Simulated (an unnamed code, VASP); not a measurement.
One calculation of Tl, two programs

```
Tl
1.0
     0.00000    2.41607    2.41607
     2.41607    0.00000    2.41607
     2.41607    2.41607    0.00000
Tl
1
Direct
  0.00000 0.00000 0.00000
```

Alike in both runs: task single point; functional LDA; k mesh 13 × 13 × 13; occupations fermi-dirac, width 0.1 eV; no spin polarisation.

|  | VASP | unnamed code |
| --- | --- | --- |
| version | VASP 6.6.1 | unnamed code |
| potentials or method | VASP PAW LDA potentials, release 64 (Tl_d), cutoff 520 eV | plane waves (420 eV) with PAW, scalar-relativistic |
| valence electrons in the cell | 13 | 13 |

VASP gave:

```
pressure (GPa) : -1.5
```

What did the unnamed code give for the same quantities?

Pressure (GPa): -1.6.

LDA's correlation is that of Perdew and Zunger in VASP and of Perdew and Wang (1992) in the unnamed code.

Spin-orbit coupling is off throughout.

Run times:

|  | VASP | unnamed code |
| --- | --- | --- |
| wall time | not given | 0.84 s |
| run on | 1 core | 2 threads |
| processor | AMD EPYC 7R13 (Zen 3) | Arm Neoverse V1 |
| launch command | `mpirun -np 1 vasp_std > vasp.out` | `dft run input.yaml --threads 2 --pin off --max-ram 5120MiB --backend cpu --events-out ev --progress --plain --runs-dir out` |

Each time is that of a single run on a shared host, so it is rough. A time includes anything else that the run computed. The unnamed code was a development build. These times show the scale of the cost.
